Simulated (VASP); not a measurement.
LaAl2N3: single point with PBE

LaAl2N3:

```
La N Al
1.0
    -1.70242    1.70242    6.30559
     1.70242   -1.70242    6.30559
     1.70242    1.70242   -6.30559
La N Al
1 3 2
Direct
  0.00000 0.00000 0.00000
  0.81646 0.81646 0.00000
  0.18354 0.18354 0.00000
  0.50000 0.50000 0.00000
  0.32840 0.32840 0.00000
  0.67160 0.67160 0.00000
```

| Property | Result |
| --- | --- |
| Program | VASP 6.6.1 |
| Task | single point |
| Functional | PBE |
| Potentials or basis | VASP PAW PBE potentials, release 64 (La, N, Al) |
| Cutoff | 520 eV |
| k mesh | 8 × 8 × 8 |
| Occupations | fermi-dirac, width 0.02 eV |
| Spin | no spin polarisation |
| Dipole correction | no |
| Further INCAR settings | ALGO = Normal; EDIFF = 1e-07; NBANDS = 25 |

```yaml
Pressure: 10.8 GPa
Largest_force: 0.491 eV/Å
Band_gap_on_the_k_mesh: 0.02 eV (least direct gap 1.12 eV)
```

Forces on the atoms (eV/Å):
```
La   0.000  0.000  0.000
N    0.000  0.000  0.145
N    0.000  0.000 -0.145
N    0.000  0.000  0.000
Al   0.000  0.000  0.491
Al   0.000  0.000 -0.491
```

Stress tensor (GPa, compression positive):
```
 8.71  0.00  0.00
 0.00  8.71  0.00
 0.00  0.00 15.12
```

Levels at points of the mesh, in eV from the valence-band top:
```csv
k point,band 12,band 13,band 14,band 15,band 16,band 17,band 18,band 19,band 20,band 21
"(0.00, 0.00, 0.00)",-2.19,-1.22,-1.22,-1.02,-1.02,0.10,0.32,3.36,3.69,5.05
"(0.50, 0.00, 0.00)",-3.67,-2.23,-2.14,-1.91,-1.46,2.13,3.70,3.76,4.20,4.40
"(0.50, 0.50, 0.00)",-3.80,-2.83,-2.12,-0.02,0.00,1.59,1.81,3.10,4.23,4.66
"(0.50, 0.50, 0.50)",-2.51,-1.57,-1.57,-1.10,-1.10,0.02,1.94,2.67,3.85,5.05
```

It took 4.4 min on 1 thread of AMD EPYC 9R45 96-Core Processor (Zen 5), with other jobs on the host, peak memory 0.4 GiB.

Caveat: the stress differs along the axes, from 9 to 15 GPa; semilocal functionals underestimate gaps, and a narrow one can read as zero; spin-orbit coupling is left out, which moves the levels of the heavy elements. A k mesh can miss the band edges.
